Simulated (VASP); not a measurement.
Wanted: the native input for a VASP 6.6.1 run.

```yaml
Task: relaxation of cell and atoms
Functional: PBE
Potentials_or_basis: VASP PAW PBE potentials, release 64 (Co, Si)
Cutoff: 600 eV
k_mesh: 8 × 8 × 14
Occupations: gaussian, width 0.1 eV
Spin: no spin polarisation
Dipole_correction: no
Further_INCAR_settings: ALGO = Normal; EDIFF = 1e-07; IBRION = 2; EDIFFG = -0.01; NSW = 100; ISIF = 3
```

The structure of CoSi4 lies in POSCAR:

```
CoSi4
1.0
    5.1650045664      0.0000000000      0.0000000000
    0.0000000000      5.1650045664      0.0000000000
    0.0000000000      0.0000000000      2.6381594587
Co Si
1 4
Direct
    0.0000000000      0.0000000000      0.0000000000
    0.7315243195      0.7315243195      0.5000000000
    0.2684756805      0.2684756805      0.5000000000
    0.2684756805      0.7315243195      0.5000000000
    0.7315243195      0.2684756805      0.5000000000
```

The cell was generated, and may not be a known phase.

One way to write it, as run:

INCAR

```
SYSTEM = CoSi4
PREC = Accurate
ENCUT = 600
EDIFF = 1E-7
ISMEAR = 0
SIGMA = 0.1
LREAL = .FALSE.
LASPH = .TRUE.
NELM = 60
ALGO = Normal
ISIF = 3
LWAVE = .FALSE.
LCHARG = .FALSE.
GGA = PE
IBRION = 2
NSW = 100
EDIFFG = -0.01
```

KPOINTS

```
regular mesh
0
G
  8 8 14
  0 0 0
```

Potentials or basis: VASP PAW PBE potentials, release 64 (Co, Si).

Run with:

```console
$ cat potpaw_PBE.64/Co/POTCAR potpaw_PBE.64/Si/POTCAR > POTCAR
$ mpirun -np 1 vasp_std > vasp.out
```

Results of the run:

```
Relaxed volume                        : 14.09 Å³/atom
Relaxed cell                          : a = 5.163 Å, b = 5.163 Å, c = 2.643 Å, α = 90.00°, β = 90.00°, γ = 90.00°
Space group after relaxing (to 0.1 Å) : P4/mmm (No. 123)
Energy gained by relaxing             : 0.0 meV/atom
Ionic steps                           : 4
Pressure after relaxing               : 0.0 GPa
Largest force after relaxing          : 0.004 eV/Å
Band gap on the k mesh                : zero (an odd number of electrons rules out a gap without spin polarisation)
```

Caveat: an odd number of electrons without spin polarisation forces a metal; a magnetic or distorted state may lie lower.

Run time: 5.6 min on 1 thread of Intel Xeon 8481C (shared host), peak memory 0.32 GiB.
